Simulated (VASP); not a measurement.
Write the native input for VASP 6.6.1 that does the following.

| Quantity | Value |
| --- | --- |
| Task | single point |
| Functional | PBE |
| Potentials or basis | VASP PAW PBE potentials, release 64 (Hf_pv, As) |
| Cutoff | 500 eV |
| k mesh | 4 × 4 × 4 |
| Occupations | gaussian, width 0.1 eV |
| Spin | no spin polarisation |
| Dipole correction | no |
| Further INCAR settings | ALGO = Normal; EDIFF = 1e-06; NBANDS = 26 |

The structure of Hf2As3 lies in POSCAR:

```
Hf2As3
1.0
    4.8096981000      0.0000000000      0.0000000000
    0.0000000000      4.8096981000      0.0000000000
    0.0000000000      0.0000000000      4.8096981000
Hf As
2 3
Direct
    0.0000000000      0.0000000000      0.0000000000
    0.5000000000      0.5000000000      0.5000000000
    0.0000000000      0.5000000000      0.5000000000
    0.5000000000      0.0000000000      0.5000000000
    0.5000000000      0.5000000000      0.0000000000
```

The cell was generated, and may not be a known phase.

One way to write it, as run:

INCAR

```
PREC = Accurate
ENCUT = 500
EDIFF = 1E-6
ISMEAR = 0
SIGMA = 0.1
LREAL = F
LASPH = T
NELM = 120
ALGO = Normal
ISIF = 2
LWAVE = F
LCHARG = T
GGA = PE
LELF = T
LVHAR = T
NBANDS = 26
GGA_COMPAT = F
```

KPOINTS

```
Automatic mesh
0
Gamma
  4 4 4
```

Potentials or basis: VASP PAW PBE potentials, release 64 (Hf_pv, As).

Launch:

```console
$ cat potpaw_PBE.64/Hf_pv/POTCAR potpaw_PBE.64/As/POTCAR > POTCAR
$ mpirun -np 1 vasp_std > vasp.out
```

It gave:

| Item | Value |
| --- | --- |
| Pressure | 13.0 GPa |
| Band gap on the k mesh | zero (an odd number of electrons rules out a gap without spin polarisation) |

Caveat: the cell stands under pressure; spin-orbit coupling is left out, which moves the levels of the heavy elements; an odd number of electrons without spin polarisation forces a metal; a magnetic or distorted state may lie lower.

It took 31 s on 1 thread of Intel Xeon 8481C (shared host), peak memory 0.21 GiB.
